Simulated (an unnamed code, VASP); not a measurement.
One calculation of Cd3N2, two programs

File INCAR:

```
PREC = Accurate ; ENCUT = 600
EDIFF = 1E-6 ; ISMEAR = 0
SIGMA = 0.15 ; LREAL = F
LASPH = T ; NELM = 80
ALGO = Normal ; ISIF = 3
LWAVE = F ; LCHARG = F
GGA = PE ; IBRION = 2
NSW = 36 ; EDIFFG = -0.08
```

Contents of KPOINTS:

```
Automatic mesh
0
Gamma
  4 4 4
```

The input POSCAR:

```
Cd3N2
1.0
   -2.2293047500      2.2293047500      5.3929408000
    2.2293047500     -2.2293047500      5.3929408000
    2.2293047500      2.2293047500     -5.3929408000
Cd N
3 2
Direct
    0.1702208900      0.1702208900      0.0000000000
    0.8297791100      0.8297791100      0.0000000000
    0.5000000000      0.5000000000      0.0000000000
    0.7500000000      0.2500000000      0.5000000000
    0.2500000000      0.7500000000      0.5000000000
```

Input for the unnamed code:

```yaml
crystal:
  lattice:
    - [-2.22930475, 2.22930475, 5.3929408]
    - [2.22930475, -2.22930475, 5.3929408]
    - [2.22930475, 2.22930475, -5.3929408]
  atoms:
    - { symbol: Cd, position: [0.17022089, 0.17022089, 0.0] }
    - { symbol: Cd, position: [0.82977911, 0.82977911, 0.0] }
    - { symbol: Cd, position: [0.5, 0.5, 0.0] }
    - { symbol: "N", position: [0.75, 0.25, 0.5] }
    - { symbol: "N", position: [0.25, 0.75, 0.5] }
basis:
  ecutwfc: 420
kpoints:
  mp_grid: { grid: [4, 4, 4] }
hamiltonian:
  xc: pbe
scf:
  occupations: { method: gaussian, width: 0.15 }
  lower_state_search: "off"
output:
  forces: true
  stress: true
  eigenvalues: true
relax:
  adjacent_minimum: "off"
  f_tol: 0.08
  max_steps: 16
  cell: { stress_tol: 0.8 }
```

Alike in both runs: task relaxation of cell and atoms; functional PBE; k mesh 4 × 4 × 4; occupations gaussian, width 0.15 eV; no spin polarisation.

|  | VASP | unnamed code |
| --- | --- | --- |
| version | VASP 6.6.1 | unnamed code |
| potentials or method | VASP PAW PBE potentials, release 64 (Cd, N), cutoff 600 eV | scalar-relativistic, plane waves, PAW |
| valence electrons in the cell | 46 | 70 |

```csv
,VASP,unnamed code,unnamed code less VASP
"gap on the k mesh at the Fermi level, each at its own relaxed structure (eV)",none,none,-
relaxed volume (Å³/atom),18.08,18.57,+0.489
relaxed cell length with the largest relative difference (Å),5.713,5.811,+0.0983
```

A gap of «none» marks a metal or a gap that the smearing closes. VASP's potentials hold 46 valence electrons a cell and the unnamed code's 70, so a difference there can come from the potentials and not from the codes.

The k mesh is coarse, so the values compare programs but aren't converged. Noted on VASP's run: the volume moved by over 15 %.

Run times:

- unnamed code: 15 s of wall time on 1 thread of an Intel Xeon Platinum 8375C (Ice Lake), started by `dft run input.yaml --threads 1 --pin off --max-ram 2560MiB --backend cpu --events-out ev --progress --plain --runs-dir out`.

Each run was timed once on a shared host, so it is rough. The unnamed code's time covers its whole relaxation, of 5 steps. The unnamed code was a development build.
